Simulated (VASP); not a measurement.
# NiSb (P6_3/mmc) in VASP: further runs

The runs below take NiSb through single point, with PBE.

Everything below comes from runs of VASP 6.6.1. Logs are shortened: lines on timing, memory, paths and dates and some standing lists are left out, and cuts for length are marked.

## 1. The cell of the first run

Symmetry: P6_3/mmc, No. 194, hexagonal system. Conventional cell: a = 3.928 Å, b = 3.928 Å, c = 5.120 Å, α = 90.00°, β = 90.00°, γ = 120.00°. Sb (site symmetry -6m2) has 6 Ni at 2.60 Å and 6 Sb at 3.42 Å within 3.5 Å. Within 3.4 Å of Ni (site symmetry -3m) lie 2 Ni at 2.56 Å and 6 Sb at 2.60 Å.

## 2. Single point, PBE, collinear spin, ferromagnetic start

Contents of INCAR:

```
SYSTEM = NiSb
PREC = Accurate
ENCUT = 690
EDIFF = 1E-6
ISMEAR = -1
SIGMA = 0.05
LREAL = .False.
LASPH = .True.
NELM = 200
ALGO = Normal
ISIF = 2
LWAVE = .False.
LCHARG = .False.
ISPIN = 2
MAGMOM = 0 0 0.5 0.5
LORBIT = 11
NUPDOWN = 1.0
LMAXMIX = 4
GGA = PE
NBANDS = 45
GGA_COMPAT = .False.
```

Contents of KPOINTS:

```
Automatic mesh
0
Gamma
  7 7 5
  0 0 0
```

Contents of POSCAR:

```
NiSb
1.0
    3.9280000000      0.0000000000      0.0000000000
   -1.9640000000      3.4017477861      0.0000000000
    0.0000000000      0.0000000000      5.1200000000
Sb Ni
2 2
Direct
    0.6666666667      0.3333333333      0.7500000000
    0.3333333333      0.6666666667      0.2500000000
    0.0000000000      0.0000000000      0.5000000000
    0.0000000000      0.0000000000      0.0000000000
```

Potentials or basis: VASP PAW PBE potentials, release 64 (Sb_d_GW, Ni_sv_GW).

On the command line:

```console
cat potpaw_PBE.64/Sb_d_GW/POTCAR potpaw_PBE.64/Ni_sv_GW/POTCAR > POTCAR
mpirun -np 1 vasp_std > vasp.out
```

OUTCAR:

```text
SYSTEM = NiSb
   PREC = Accurate
   ENCUT = 690
   EDIFF = 1E-6
   ISMEAR = -1
   LREAL = .False.
   LASPH = .True.
   NELM = 200
   ISIF = 2
   ISPIN = 2
   LORBIT = 11
   NUPDOWN = 1.0
   GGA = PE

 ion  position               nearest neighbor table
   1  0.667  0.333  0.750-   3 2.60   4 2.60   3 2.60   4 2.60   3 2.60   4 2.60   2 3.42   2 3.42
                             2 3.42   2 3.42   2 3.42   2 3.42
   2  0.333  0.667  0.250-   3 2.60   4 2.60   3 2.60   4 2.60   3 2.60   4 2.60   1 3.42   1 3.42
                             1 3.42   1 3.42   1 3.42   1 3.42
   3  0.000  0.000  0.500-   4 2.56   4 2.56   1 2.60   2 2.60   1 2.60   2 2.60   1 2.60   2 2.60

   4  0.000  0.000  0.000-   3 2.56   3 2.56   1 2.60   2 2.60   1 2.60   2 2.60   1 2.60   2 2.60

  LATTYP: Found a hexagonal cell.
 ALAT       =     3.9280000000
 C/A-ratio  =     1.3034623218

  Lattice vectors:

 A1 = (   3.9280000000,   0.0000000000,   0.0000000000)
 A2 = (  -1.9640000000,   3.4017477861,   0.0000000000)
 A3 = (   0.0000000000,   0.0000000000,   5.1200000000)

Analysis of symmetry for initial positions (statically):
=====================================================================
 Subroutine PRICEL returns:
 Original cell was already a primitive cell.

 Routine SETGRP: Setting up the symmetry group for a
 hexagonal supercell.

 Subroutine GETGRP returns: Found 24 space group operations
 (whereof 12 operations were pure point group operations)
 out of a pool of 24 trial point group operations.

The static configuration has the point symmetry D_3d.
 The point group associated with its full space group is D_6h.

Analysis of symmetry for dynamics (positions and initial velocities):
=====================================================================
 Subroutine PRICEL returns:
 Original cell was already a primitive cell.

 Routine SETGRP: Setting up the symmetry group for a
 hexagonal supercell.

 Subroutine GETGRP returns: Found 24 space group operations
 (whereof 12 operations were pure point group operations)
 out of a pool of 24 trial point group operations.

The dynamic configuration has the point symmetry D_3d.
 The point group associated with its full space group is D_6h.

Analysis of structural, dynamic, and magnetic symmetry:
=====================================================================
 Subroutine PRICEL returns:
 Original cell was already a primitive cell.

 Routine SETGRP: Setting up the symmetry group for a
 hexagonal supercell.

 Subroutine GETGRP returns: Found 24 space group operations
 (whereof 12 operations were pure point group operations)
 out of a pool of 24 trial point group operations.

The overall configuration has the point symmetry D_3d.
 The point group associated with its full space group is D_6h.

 Subroutine INISYM returns: Found 24 space group operations
 (whereof 12 operations are pure point group operations),
 and found     1 'primitive' translations

----------------------------------------------------------------------------------------

                                     Primitive cell

  volume of cell :      68.4138

  direct lattice vectors                    reciprocal lattice vectors
     3.928000000  0.000000000  0.000000000     0.254582485  0.146983266  0.000000000
    -1.964000000  3.401747786  0.000000000     0.000000000  0.293966532  0.000000000
     0.000000000  0.000000000  5.120000000     0.000000000  0.000000000  0.195312500

  length of vectors
     3.928000000  3.928000000  5.120000000     0.293966532  0.293966532  0.195312500

  position of ions in fractional coordinates (direct lattice)
     0.666666667  0.333333333  0.750000000
     0.333333333  0.666666667  0.250000000
     0.000000000  0.000000000  0.500000000
     0.000000000  0.000000000  0.000000000

  ion indices of the primitive-cell ions
   primitive index   ion index
[... 22 lines left out ...]

  Shift w.r.t. Gamma in fractional coordinates (k-lattice)
     0.000000000  0.000000000  0.000000000

 Subroutine IBZKPT returns following result:
 ===========================================

 Found     24 irreducible k-points:

 Following reciprocal coordinates:
            Coordinates               Weight
  0.000000  0.000000  0.000000      1.000000
  0.142857 -0.000000  0.000000      6.000000
  0.285714 -0.000000  0.000000      6.000000
  0.428571  0.000000  0.000000      6.000000
  0.142857  0.142857  0.000000      6.000000
  0.285714  0.142857  0.000000     12.000000
[... 16 lines left out ...]
  0.428571  0.142857  0.400000     12.000000
  0.285714  0.285714  0.400000     12.000000
   k-points           NKPTS =     24   k-points in BZ     NKDIM =     24   number of bands    NBANDS=     45
   number of dos      NEDOS =    301   number of ions     NIONS =      4
   total plane-waves  NPLWV =  62208
   dimension x,y,z NGX =    36 NGY =   36 NGZ =   48
   dimension x,y,z NGXF=    72 NGYF=   72 NGZF=   96
   ions per type =               2   2
   NGX,Y,Z   is equivalent  to a cutoff of  15.24, 15.24, 15.59 a.u.
   NGXF,Y,Z  is equivalent  to a cutoff of  30.47, 30.47, 31.17 a.u.
 SYSTEM =  NiSb
   PREC   = accura    normal or accurate (medium, high low for compatibility)
   ISTART =      0    job   : 0-new  1-cont  2-samecut
   ICHARG =      2    charge: 1-file 2-atom 10-const
   ISPIN  =      2    spin polarized calculation?
   LNONCOLLINEAR =      F non collinear calculations
   LSORBIT =      F    spin-orbit coupling
   LASPH  =      T    aspherical Exc in radial PAW
   ENCUT  =  690.0 eV  50.71 Ry    7.12 a.u.   8.41  8.41 10.97*2*pi/ulx,y,z
   NELM   =    200;   NELMIN=  2; NELMDL= -5     # of ELM steps
   EDIFF  = 0.1E-05   stopping-criterion for ELM
   LREAL  =      F    real-space projection
   EDIFFG = 0.1E-04   stopping-criterion for IOM
   NSW    =      0    number of steps for IOM
   IBRION =     -1    ionic relax: 0-MD 1-quasi-New 2-CG
   NFREE  =      0    steps in history (QN), initial steepest desc. (CG)
   ISIF   =      2    stress and relaxation
   ISYM   =      2    0-nonsym 1-usesym 2-fastsym
   POTIM  = 0.5000    time-step for ionic-motion
   TEBEG  =    0.0;   TEEND  =   0.0 temperature during run
   PSTRESS=    0.0 pullay stress
   NELECT =      66.0000    total number of electrons
   NUPDOWN=       1.0000    fix difference up-down
   EMIN   =  10.00;   EMAX   =-10.00  energy-range for DOS
   EFERMI =   0.00;   METHOD = LEGACY
   ISMEAR =    -1;   SIGMA  =   0.05  broadening in eV -4-tet -1-fermi 0-gaus
   EFERMI_NEDOS =   21; number of points for ismear=-14 and -15
   IALGO  =     38    algorithm
   IMIX   =      4    mixing-type and parameters
     AMIX     =   0.40;   BMIX     =  1.00
     AMIX_MAG =   1.60;   BMIX_MAG =  1.00
  volume/ion in A,a.u.               =      17.10       115.42
  Fermi-wavevector in a.u.,A,eV,Ry     =   1.617614  3.056848 35.602036  2.616676
  Thomas-Fermi vector in A             =   2.712011
   LORBIT       =     11    0 simple, 1 ext, 2 COOP (PROOUT), +10 PAW based schemes
   GGA     = PE    functional components
   LHFCALC =     F    Hartree Fock is set to
   AEXX    =    0.0000 exact exchange contribution
   IVDW    =     0    specifies the selected vdW correction
   LEPSILON=     F    determine dielectric tensor
   LRPA    =     F    only Hartree local field effects (RPA)
 spin polarized calculation
  energy-cutoff  :      690.00
  volume of cell :       68.41
 maximum number of plane-waves:      2848
 NGX is ok and might be reduce to    36

 number of electron      66.0000041 magnetization       1.0000001

 Free energy of the ion-electron system (eV)
  ---------------------------------------------------
  ext. energy  EPLUGINS =         0.00000000
  ---------------------------------------------------
  free energy    TOTEN  =       -22.00371929 eV

  energy without entropy =      -21.98966076  energy(sigma->0) =      -21.99669003

 E-fermi :   7.5703     XC(G=0): -12.0510

 val. band max:        8.1537759076   @ k =   0.1429  -0.0000   0.4000
 cond. band min:       7.6547400908   @ k =   0.4286   0.1429   0.4000
 fundamental gap:     -0.4990358168
 Fermi energy:         8.2887913917

 spin component 1

 k-point     1 :       0.0000    0.0000    0.0000
  band No.  band energies     occupation
      1     -95.7097      1.00000
      2     -95.7023      1.00000
      3     -56.1869      1.00000
      4     -56.1080      1.00000
      5     -56.1080      1.00000
      6     -56.1004      1.00000
[... 1141 lines left out ...]
     44      18.2411      0.00000
     45      18.8965      0.00000
 Fermi energy:         7.5703026043

 spin component 2

 k-point     1 :       0.0000    0.0000    0.0000
  band No.  band energies     occupation
      1     -95.3106      1.00000
      2     -95.3031      1.00000
      3     -55.7649      1.00000
      4     -55.7370      1.00000
      5     -55.7370      1.00000
      6     -55.7290      1.00000
[... 1141 lines left out ...]
     44      18.3635      0.00000
     45      19.0245      0.00000

------------------------ aborting loop because EDIFF is reached ----------------------------------------

  FORCE on cell =-STRESS in cart. coord.  units (eV):
  Direction    XX          YY          ZZ          XY          YZ          ZX
  --------------------------------------------------------------------------------------
  -------------------------------------------------------------------------------------
  Total        2.3149491      2.3149491      1.2942303      0.0000000     -0.0000000      0.0000000
  in kB       54.2136289     54.2136289     30.3094875      0.0000000     -0.0000000      0.0000000
  external PRESSURE =      46.2455818 kB  Pullay stress =       0.0000000 kB

 VOLUME and BASIS-vectors are now :
 -----------------------------------------------------------------------------
  energy-cutoff  :      690.00
  volume of cell :       68.41
      direct lattice vectors                 reciprocal lattice vectors
     3.928000000  0.000000000  0.000000000     0.254582485  0.146983266  0.000000000
    -1.964000000  3.401747786  0.000000000     0.000000000  0.293966532  0.000000000
     0.000000000  0.000000000  5.120000000     0.000000000  0.000000000  0.195312500

 POSITION                                       TOTAL-FORCE (eV/Angst)
 -----------------------------------------------------------------------------------
      1.96400      1.13392      3.84000        -0.000000      0.000000      0.000000
     -0.00000      2.26783      1.28000         0.000000     -0.000000      0.000000
      0.00000      0.00000      2.56000         0.000000     -0.000000      0.000000
      0.00000      0.00000      0.00000         0.000000     -0.000000      0.000000
 -----------------------------------------------------------------------------------
    total drift:                               -0.000001      0.000000     -0.000000

  FREE ENERGIE OF THE ION-ELECTRON SYSTEM (eV)
  ---------------------------------------------------
  free  energy   TOTEN  =       -22.0037192923 eV

  energy  without entropy=      -21.9896607609  energy(sigma->0) =      -21.99669003

 total charge

# of ion       s       p       d       f       tot
--------------------------------------------------
    1        1.252   1.445  10.075   0.031  12.803
    2        1.252   1.445  10.075   0.031  12.803
    3        2.217   6.282   7.915   0.003  16.416
    4        2.217   6.282   7.915   0.003  16.416
--------------------------------------------------
tot          6.937  15.454  35.979   0.067  58.437

 magnetization (x)

# of ion       s       p       d       f       tot
--------------------------------------------------
    1        0.031   0.065   0.004   0.001   0.100
    2        0.031   0.065   0.004   0.001   0.100
    3        0.005   0.015   0.319   0.000   0.339
    4        0.005   0.015   0.319   0.000   0.339
--------------------------------------------------
tot          0.071   0.160   0.647   0.002   0.879
```

Wall time 4.3 min (1 thread of Intel Xeon Platinum 8559C (Emerald Rapids), shared host); peak memory 0.42 GiB.

Results:

* Free energy: -22.0037 eV
* Pressure: 4.6 GPa
* Net moment: 1.00 μB per cell
* Site moments: Sb +0.10; Ni +0.34 μB
* Valence electrons inside the program's atomic spheres: Sb 12.80; Ni 16.42

Stress tensor (GPa, compression positive):
```
5.42 0.00 0.00
0.00 5.42 0.00
0.00 0.00 3.03
```

Caveat: the cell stands under pressure; spin-orbit coupling is left out, which moves the levels of the heavy elements; the total moment is fixed, so each spin has its own Fermi level and the state may be an excited one.

[end of part 1 of 2]
